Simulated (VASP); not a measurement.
Y4Si8Ru7 (a cell with a defect), 19 atoms in the cell. The cell holds a defect, 19 atoms: a = 8.252 Å, b = 8.252 Å, c = 5.561 Å, α = 68.23°, β = 68.23°, γ = 90.00°. 

```yaml
Program: VASP 6.6.1
Task: single point
Functional: PBEsol
Potentials_or_basis: VASP PAW PBE potentials, release 64 (Y_sv, Ru_pv, Si)
Cutoff: 520 eV
k_mesh: 2 × 2 × 3
Occupations: gaussian, width 0.1 eV
Spin: no spin polarisation
Dipole_correction: no
Further_INCAR_settings: LREAL = Auto; ALGO = Normal; EDIFF = 1e-06; NBANDS = 102
```

Potentials or basis: VASP PAW PBE potentials, release 64 (Y_sv, Ru_pv, Si).

Run with:

```bash
$ cat potpaw_PBE.64/Y_sv/POTCAR potpaw_PBE.64/Ru_pv/POTCAR potpaw_PBE.64/Si/POTCAR > POTCAR
$ mpirun -np 1 vasp_std > vasp.out
```

Hardware: 1 thread of Oxide Virtual Turin-like Processor (shared host).

How long does it take, and how much memory?

Wall time 17 min on 1 thread of Oxide Virtual Turin-like Processor, on a shared host, peak memory 0.5 GiB. Counts: scf iterations 18, k points 8.
